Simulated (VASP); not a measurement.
# Zn16TeS15 (a cell with a defect) in VASP: electric field gradients with PBE

Aim: the electric field gradients of Zn16TeS15 (a cell with a defect) with PBE.

Everything below comes from runs of VASP 6.6.1. Logs are shortened: lines on timing, memory, paths and dates and some standing lists are left out, and cuts for length are marked.

## 1. The cell of the first run

The cell holds a defect, 32 atoms: a = 7.645 Å, b = 7.645 Å, c = 12.520 Å, α = 90.00°, β = 90.00°, γ = 120.00°.

## 2. Electric field gradients, PBE

The input, INCAR:

```
PREC     = Accurate       # precision mode
ENCUT    = 520            # plane-wave cutoff, eV
EDIFF    = 1E-8           # SCF threshold, eV
ISMEAR   = -1             # smearing method
SIGMA    = 0.01           # smearing width, eV
LREAL    = Auto         
LASPH    = True           # aspherical terms in the spheres
NELM     = 80             # most SCF steps
ALGO     = Normal         # electronic algorithm
ISIF     = 2              # what is computed and relaxed
LWAVE    = False          # write WAVECAR
LCHARG   = False          # write CHGCAR
GGA      = PE             # functional
LEFG     = True         
NBANDS   = 166            # bands
KPAR     = 4
```

The input, KPOINTS:

```
regular mesh
0
Gamma
  3 3 2
```

The input, POSCAR:

```
Zn16TeS15
1.0
    7.6454000000      0.0000000000      0.0000000000
   -3.8227000000      6.6211106220      0.0000000000
    0.0000000000      0.0000000000     12.5200000000
Zn Te S
16 1 15
Direct
    0.0000000000      0.0000000000      0.0000000000
    0.0000000000      0.5000000000      0.0000000000
    0.5000000000      0.0000000000      0.0000000000
    0.5000000000      0.5000000000      0.0000000000
    0.0000000000      0.0000000000      0.5000000000
    0.0000000000      0.5000000000      0.5000000000
    0.5000000000      0.0000000000      0.5000000000
    0.5000000000      0.5000000000      0.5000000000
    0.1666666666      0.3333333334      0.2500000000
    0.1666666666      0.8333333334      0.2500000000
    0.6666666666      0.3333333334      0.2500000000
    0.6666666666      0.8333333334      0.2500000000
    0.3333333334      0.1666666666      0.7500000000
    0.3333333334      0.6666666666      0.7500000000
    0.8333333334      0.1666666666      0.7500000000
    0.8333333334      0.6666666666      0.7500000000
    0.0000000000      0.0000000000      0.1875000000
    0.0000000000      0.5000000000      0.1875000000
    0.5000000000      0.0000000000      0.1875000000
    0.5000000000      0.5000000000      0.1875000000
    0.0000000000      0.0000000000      0.6875000000
    0.0000000000      0.5000000000      0.6875000000
    0.5000000000      0.0000000000      0.6875000000
    0.5000000000      0.5000000000      0.6875000000
    0.1666666666      0.3333333334      0.4375000000
    0.1666666666      0.8333333334      0.4375000000
    0.6666666666      0.3333333334      0.4375000000
    0.6666666666      0.8333333334      0.4375000000
    0.3333333334      0.1666666666      0.9375000000
    0.3333333334      0.6666666666      0.9375000000
    0.8333333334      0.1666666666      0.9375000000
    0.8333333334      0.6666666666      0.9375000000
```

Potentials or basis: VASP PAW PBE potentials, release 64 (Zn, Te, S).

Started as:

```console
$ cat potpaw_PBE.64/Zn/POTCAR potpaw_PBE.64/Te/POTCAR potpaw_PBE.64/S/POTCAR > POTCAR
$ mpirun -np 4 vasp_std > vasp.out
```

OUTCAR:

```text
PREC = Accurate
   ENCUT = 520
   EDIFF = 1E-8
   ISMEAR = -1
   LREAL = Auto
   LASPH = True
   NELM = 80
   ISIF = 2
   GGA = PE

 ion  position               nearest neighbor table
   1  0.000  0.000  0.000-  31 2.34  32 2.34  29 2.34  17 2.35
   2  0.000  0.500  0.000-  32 2.34  31 2.34  30 2.34  18 2.35
   3  0.500  0.000  0.000-  29 2.34  30 2.34  31 2.34  19 2.35
   4  0.500  0.500  0.000-  30 2.34  29 2.34  32 2.34  20 2.35
   5  0.000  0.000  0.500-  26 2.34  25 2.34  28 2.34  21 2.35
   6  0.000  0.500  0.500-  25 2.34  26 2.34  27 2.34  22 2.35
[... 24 lines left out ...]
  31  0.833  0.167  0.938-   1 2.34   2 2.34   3 2.34  15 2.35
  32  0.833  0.667  0.938-   2 2.34   1 2.34   4 2.34  16 2.35

  LATTYP: Found a hexagonal cell.
 ALAT       =     7.6454000000
 C/A-ratio  =     1.6375859994

  Lattice vectors:

 A1 = (   7.6454000000,   0.0000000000,   0.0000000000)
 A2 = (  -3.8227000000,   6.6211106220,   0.0000000000)
 A3 = (   0.0000000000,   0.0000000000,  12.5200000000)

Analysis of symmetry for initial positions (statically):
=====================================================================
 Subroutine PRICEL returns:
 Original cell was already a primitive cell.

 Routine SETGRP: Setting up the symmetry group for a
 hexagonal supercell.

 Subroutine GETGRP returns: Found  6 space group operations
 (whereof  6 operations were pure point group operations)
 out of a pool of 24 trial point group operations.

The static configuration has the point symmetry C_3v.

Analysis of symmetry for dynamics (positions and initial velocities):
=====================================================================
 Subroutine PRICEL returns:
 Original cell was already a primitive cell.

 Routine SETGRP: Setting up the symmetry group for a
 hexagonal supercell.

 Subroutine GETGRP returns: Found  6 space group operations
 (whereof  6 operations were pure point group operations)
 out of a pool of 24 trial point group operations.

The dynamic configuration has the point symmetry C_3v.

 Subroutine INISYM returns: Found  6 space group operations
 (whereof  6 operations are pure point group operations),
 and found     1 'primitive' translations

----------------------------------------------------------------------------------------

                                     Primitive cell

  volume of cell :     633.7754

  direct lattice vectors                    reciprocal lattice vectors
     7.645400000  0.000000000  0.000000000     0.130797604  0.075516032  0.000000000
    -3.822700000  6.621110622  0.000000000     0.000000000  0.151032064  0.000000000
     0.000000000  0.000000000 12.520000000     0.000000000  0.000000000  0.079872204

  length of vectors
     7.645400000  7.645400000 12.520000000     0.151032064  0.151032064  0.079872204

  position of ions in fractional coordinates (direct lattice)
     0.000000000  0.000000000  0.000000000
     0.000000000  0.500000000  0.000000000
     0.500000000  0.000000000  0.000000000
     0.500000000  0.500000000  0.000000000
     0.000000000  0.000000000  0.500000000
     0.000000000  0.500000000  0.500000000
[... 24 lines left out ...]
     0.833333333  0.166666667  0.937500000
     0.833333333  0.666666667  0.937500000

  ion indices of the primitive-cell ions
   primitive index   ion index
                 1           1
                 2           2
                 3           3
                 4           4
                 5           5
                 6           6
[... 24 lines left out ...]
                31          31
                32          32

----------------------------------------------------------------------------------------

 KPOINTS: regular mesh

Automatic generation of k-mesh.
[... 48 lines left out ...]
   LREAL  =      T    real-space projection
   EDIFFG = 0.1E-06   stopping-criterion for IOM
   NSW    =      0    number of steps for IOM
   IBRION =     -1    ionic relax: 0-MD 1-quasi-New 2-CG
   NFREE  =      0    steps in history (QN), initial steepest desc. (CG)
   ISIF   =      2    stress and relaxation
   ISYM   =      2    0-nonsym 1-usesym 2-fastsym
   POTIM  = 0.5000    time-step for ionic-motion
   TEBEG  =    0.0;   TEEND  =   0.0 temperature during run
   PSTRESS=    0.0 pullay stress
   NELECT =     288.0000    total number of electrons
   NUPDOWN=      -1.0000    fix difference up-down
   EMIN   =  10.00;   EMAX   =-10.00  energy-range for DOS
   EFERMI =   0.00;   METHOD = LEGACY
   ISMEAR =    -1;   SIGMA  =   0.01  broadening in eV -4-tet -1-fermi 0-gaus
   EFERMI_NEDOS =   21; number of points for ismear=-14 and -15
   IALGO  =     38    algorithm
   IMIX   =      4    mixing-type and parameters
     AMIX     =   0.40;   BMIX     =  1.00
     AMIX_MAG =   1.60;   BMIX_MAG =  1.00
  volume/ion in A,a.u.               =      19.81       133.65
  Fermi-wavevector in a.u.,A,eV,Ry     =   1.258618  2.378443 21.553244  1.584119
  Thomas-Fermi vector in A             =   2.392218
   LORBIT       =      0    0 simple, 1 ext, 2 COOP (PROOUT), +10 PAW based schemes
   GGA     = PE    functional components
   LHFCALC =     F    Hartree Fock is set to
   AEXX    =    0.0000 exact exchange contribution
   IVDW    =     0    specifies the selected vdW correction
   LEPSILON=     F    determine dielectric tensor
   LRPA    =     F    only Hartree local field effects (RPA)
 non-spin polarized calculation
  energy-cutoff  :      520.00
  volume of cell :      633.78
 maximum number of plane-waves:     17117
 NGX is ok and might be reduce to    60

 number of electron     288.0000070 magnetization

 Free energy of the ion-electron system (eV)
  ---------------------------------------------------
  ext. energy  EPLUGINS =         0.00000000
  ---------------------------------------------------
  free energy    TOTEN  =      -106.22168050 eV

  energy without entropy =     -106.22168050  energy(sigma->0) =     -106.22168050

 E-fermi :   2.7491     XC(G=0):  -9.6748

 val. band max:        2.4715998179   @ k =   0.0000   0.0000   0.0000
 cond. band min:       4.5621618038   @ k =   0.0000   0.0000   0.0000
 fundamental gap:      2.0905619858
 Fermi energy:         2.7491450537

 k-point     1 :       0.0000    0.0000    0.0000
  band No.  band energies     occupation
      1     -10.8003      2.00000
      2     -10.3792      2.00000
      3     -10.3631      2.00000
      4      -9.8810      2.00000
      5      -9.8810      2.00000
      6      -9.8780      2.00000
[... 943 lines left out ...]
    155       7.4778      0.00000
    156       7.4841      0.00000
 [bands above 156 left out]

------------------------ aborting loop because EDIFF is reached ----------------------------------------

  FORCE on cell =-STRESS in cart. coord.  units (eV):
  Direction    XX          YY          ZZ          XY          YZ          ZX
  --------------------------------------------------------------------------------------
  -------------------------------------------------------------------------------------
  Total       16.2261480     16.2261480     15.4525197      0.0000000      0.0000000     -0.0000000
  in kB       41.0195253     41.0195253     39.0638014      0.0000000      0.0000000     -0.0000000
  external PRESSURE =      40.3676174 kB  Pullay stress =       0.0000000 kB

 VOLUME and BASIS-vectors are now :
 -----------------------------------------------------------------------------
  energy-cutoff  :      520.00
  volume of cell :      633.78
      direct lattice vectors                 reciprocal lattice vectors
     7.645400000  0.000000000  0.000000000     0.130797604  0.075516032  0.000000000
    -3.822700000  6.621110622  0.000000000     0.000000000  0.151032064  0.000000000
     0.000000000  0.000000000 12.520000000     0.000000000  0.000000000  0.079872204

 POSITION                                       TOTAL-FORCE (eV/Angst)
 -----------------------------------------------------------------------------------
      0.00000      0.00000      0.00000        -0.000000      0.000000     -2.329470
     -1.91135      3.31056      0.00000         0.002753      0.001589      0.015562
      3.82270      0.00000      0.00000        -0.000000     -0.003179      0.015562
      1.91135      3.31056      0.00000        -0.002753      0.001589      0.015562
      0.00000      0.00000      6.26000        -0.000000      0.000000      0.068287
     -1.91135      3.31056      6.26000         0.013983      0.008073      0.041596
[... 24 lines left out ...]
      5.73405      1.10352     11.73750        -0.056790      0.032788     -0.124793
      3.82270      4.41407     11.73750         0.000000     -0.065576     -0.124793
 -----------------------------------------------------------------------------------
    total drift:                               -0.000002     -0.000002      0.007794

  FREE ENERGIE OF THE ION-ELECTRON SYSTEM (eV)
  ---------------------------------------------------
  free  energy   TOTEN  =      -106.2216805043 eV

  energy  without entropy=     -106.2216805043  energy(sigma->0) =     -106.22168050

 Electric field gradients (V/A^2)
---------------------------------------------------------------------
 ion       V_xx      V_yy      V_zz      V_xy      V_xz      V_yz
---------------------------------------------------------------------
   1      17.331    17.329   -34.660    -0.002     0.000    -0.000
   2      -1.100    -1.127     2.228     0.020     0.125     0.072
   3      -1.138    -1.090     2.228    -0.002     0.000    -0.144
   4      -1.100    -1.127     2.228    -0.023    -0.125     0.072
   5      -0.983    -0.985     1.968    -0.002    -0.000     0.000
   6      -0.973    -1.028     2.001     0.044    -0.172    -0.099
[... 24 lines left out ...]
  31      -0.990     0.201     0.789     1.032    -2.520     1.455
  32       0.797    -1.586     0.789    -0.000     0.000    -2.910
---------------------------------------------------------------------

 Electric field gradients after diagonalization (V/A^2)
 (convention: |V_zz| > |V_xx| > |V_yy|)
----------------------------------------------------------------------
 ion       V_xx      V_yy      V_zz     asymmetry (V_yy - V_xx)/ V_zz
----------------------------------------------------------------------
   1      17.332    17.328   -34.660       0.000
   2      -1.138    -1.096     2.234       0.019
   3      -1.138    -1.096     2.234       0.019
   4      -1.141    -1.093     2.234       0.021
   5      -0.986    -0.982     1.968       0.002
   6      -1.052    -0.961     2.014       0.045
[... 24 lines left out ...]
  31       2.745     0.797    -3.542       0.550
  32       2.745     0.797    -3.542       0.550
----------------------------------------------------------------------

           NMR quadrupolar parameters

 Cq : quadrupolar parameter    Cq=e*Q*V_zz/h
 eta: asymmetry parameters     (V_yy - V_xx)/ V_zz
 Q  : nuclear electric quadrupole moment in mb (millibarn)
----------------------------------------------------------------------
 ion       Cq(MHz)       eta       Q (mb)
----------------------------------------------------------------------
   1      -0.084       0.000       1.000
   2       0.005       0.019       1.000
   3       0.005       0.019       1.000
   4       0.005       0.021       1.000
   5       0.005       0.002       1.000
   6       0.005       0.045       1.000
[... 24 lines left out ...]
  31      -0.009       0.550       1.000
  32      -0.009       0.550       1.000
----------------------------------------------------------------------
```

Wall time 15 min (4 MPI ranks of Intel Xeon Platinum 8259CL at 2.50GHz (Skylake/Cascade Lake), shared host); peak memory 0.98 GiB.

Results:

- Free energy: -106.2217 eV
- Pressure: 4.0 GPa
- Largest force: 2.399 eV/Å
- Band gap on the k mesh: 2.09 eV
- Largest electric field gradient by atom: Zn -34.7, +2.2, +2.0, -36.8, -0.0, +0.4, +0.6 (each value once); Te +11.3; S -8.6, +2.0, +1.4, +2.7, +2.5, -3.5, +1.8 (each value once) V/Å²

Forces in eV/Å, atoms in the order of the input:
```
Zn   0.000  0.000 -2.329
Zn   0.003  0.002  0.016
Zn   0.000 -0.003  0.016
Zn  -0.003  0.002  0.016
Zn   0.000  0.000  0.068
Zn   0.014  0.008  0.042
Zn   0.000 -0.016  0.042
Zn  -0.014  0.008  0.042
Zn   0.000  2.261  0.799
Zn   1.959 -1.131  0.799
Zn   0.000  0.000  0.024
Zn  -1.959 -1.131  0.799
Zn   0.019  0.011  0.012
Zn   0.000  0.000 -0.008
Zn  -0.019  0.011  0.012
Zn   0.000 -0.022  0.012
Te   0.000  0.000 -0.132
S    0.039  0.022 -0.013
S    0.000 -0.045 -0.013
S   -0.039  0.022 -0.013
S    0.000  0.000 -0.048
S    0.001  0.001 -0.046
S    0.000 -0.001 -0.046
S   -0.001  0.001 -0.046
S    0.000  0.097  0.116
S    0.084 -0.049  0.116
S    0.000  0.000  0.005
S   -0.084 -0.049  0.116
S    0.057  0.033 -0.125
S    0.000  0.000  0.018
S   -0.057  0.033 -0.125
S    0.000 -0.066 -0.125
```

Stress tensor (GPa, compression positive):
```
4.10 0.00 0.00
0.00 4.10 0.00
0.00 0.00 3.91
```

Electric field gradients, principal values (V/Å²):
| atom | least | middle | greatest (by size) |
| --- | --- | --- | --- |
| 1 Zn | 17.328 | 17.332 | -34.660 |
| 2 Zn | -1.096 | -1.138 | 2.234 |
| 3 Zn | -1.096 | -1.138 | 2.234 |
| 4 Zn | -1.093 | -1.141 | 2.234 |
| 5 Zn | -0.982 | -0.986 | 1.968 |
| 6 Zn | -0.961 | -1.052 | 2.014 |
| 7 Zn | -0.961 | -1.052 | 2.014 |
| 8 Zn | -0.959 | -1.055 | 2.014 |
| 9 Zn | 17.706 | 19.101 | -36.807 |
| 10 Zn | 17.703 | 19.101 | -36.805 |
| 11 Zn | 0.016 | 0.020 | -0.035 |
| 12 Zn | 17.706 | 19.101 | -36.807 |
| 13 Zn | -0.089 | -0.343 | 0.432 |
| 14 Zn | -0.294 | -0.298 | 0.592 |
| 15 Zn | -0.092 | -0.342 | 0.433 |
| 16 Zn | -0.089 | -0.343 | 0.432 |
| 17 Te | -5.645 | -5.645 | 11.290 |
| 18 S | 3.482 | 5.113 | -8.596 |
| 19 S | 3.482 | 5.113 | -8.596 |
| 20 S | 3.483 | 5.114 | -8.596 |
| 21 S | -1.019 | -1.019 | 2.038 |
| 22 S | -0.583 | -0.786 | 1.369 |
| 23 S | -0.583 | -0.786 | 1.369 |
| 24 S | -0.583 | -0.786 | 1.369 |
| 25 S | -0.267 | -2.439 | 2.706 |
| 26 S | -0.267 | -2.439 | 2.706 |
| 27 S | -1.241 | -1.241 | 2.482 |
| 28 S | -0.267 | -2.439 | 2.706 |
| 29 S | 0.797 | 2.745 | -3.542 |
| 30 S | -0.883 | -0.884 | 1.767 |
| 31 S | 0.797 | 2.745 | -3.542 |
| 32 S | 0.797 | 2.745 | -3.542 |

Caveat: without QUAD_EFG the Cq values of the log hold for a quadrupole moment of 1 mb, not for the nuclei; spin-orbit coupling is left out, which moves the levels of the heavy elements.
